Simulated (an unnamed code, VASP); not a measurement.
Two plane-wave programs on CuSiBi

The input INCAR:

```
SYSTEM = CuSiBi
ALGO = Fast
EDIFF = 1E-6
EDIFFG = -0.01
ENCUT = 600
GGA = PS
IBRION = 2
ISIF = 3
ISMEAR = 0
LASPH = .True.
LCHARG = .False.
LREAL = .False.
LWAVE = .False.
NELM = 80
NSW = 70
PREC = Accurate
SIGMA = 0.05
```

File KPOINTS:

```
k-points
0
Gamma
  9 9 4
  0 0 0
```

The input POSCAR:

```
CuSiBi
1.0
    4.0166173318     -0.0000000028      0.0000000000
   -2.0083086634      3.4784926480      0.0000000000
    0.0000000000      0.0000000000      8.3540680147
Bi Si Cu
2 2 2
Direct
    0.0000000000      0.0000000000      0.0000000000
    0.0000000000      0.0000000000      0.5000000000
    0.6666666667      0.3333333333      0.2499899252
    0.3333333333      0.6666666667      0.7500100748
    0.3333333333      0.6666666667      0.2500208591
    0.6666666667      0.3333333333      0.7499791409
```

Input for the unnamed code:

```yaml
crystal:
  lattice:
    - [4.0166173318, -2.8e-09, 0.0]
    - [-2.0083086634, 3.478492648, 0.0]
    - [0.0, 0.0, 8.3540680147]
  atoms:
    - { symbol: Bi, position: [0.0, 0.0, 0.0] }
    - { symbol: Bi, position: [0.0, 0.0, 0.5] }
    - { symbol: Si, position: [0.6666666667, 0.3333333333, 0.2499899252] }
    - { symbol: Si, position: [0.3333333333, 0.6666666667, 0.7500100748] }
    - { symbol: Cu, position: [0.3333333333, 0.6666666667, 0.2500208591] }
    - { symbol: Cu, position: [0.6666666667, 0.3333333333, 0.7499791409] }
basis:
  ecutwfc: 420
kpoints:
  mp_grid: { grid: [9, 9, 4] }
hamiltonian:
  xc: pbesol
scf:
  occupations: { method: gaussian, width: 0.05 }
output:
  forces: true
  stress: true
  eigenvalues: true
relax:
  adjacent_minimum: "off"
  f_tol: 0.01
  max_steps: 50
  cell: { stress_tol: 0.1 }
```

Alike in both runs: task relaxation of cell and atoms; functional PBEsol; k mesh 9 × 9 × 4; occupations gaussian, width 0.05 eV; no spin polarisation.

|  | VASP | unnamed code |
| --- | --- | --- |
| version | VASP 6.6.1 | unnamed code |
| potentials or method | VASP PAW PBE potentials, release 64 (Bi_d, Si, Cu) | scalar-relativistic, plane waves, PAW |
| plane-wave cutoff (eV) | 600 | 420 |
| valence electrons in the cell | 60 | 76 |

|  | VASP | unnamed code | unnamed code less VASP |
| --- | --- | --- | --- |
| gap on the k mesh at the Fermi level, each at its own relaxed structure (eV) | none | none | - |
| relaxed volume (Å³/atom) | 19.43 | 19.40 | -0.032 |
| relaxed length of the cell vector where the two differ most in proportion (Å) | 4.028 | 4.021 | -0.0063 |

VASP's potentials were made for PBE, not for PBEsol. A gap of «none» marks a metal or a gap that the smearing closes. VASP's potentials hold 60 valence electrons a cell and the unnamed code's 76, so a difference there can come from the potentials and not from the codes.

Neither program's run includes spin-orbit coupling.

Cost of the runs:

- unnamed code: 6.9 s of wall time on 8 threads of an Arm Neoverse V2, started by `dft run input.yaml --threads 8 --pin off --max-ram 14336MiB --backend cpu --events-out ev --progress --plain --runs-dir out`.

Each time is that of a single run on a shared host, so it is rough. The unnamed code's time covers its whole relaxation, of 4 steps. The unnamed code was a development build.
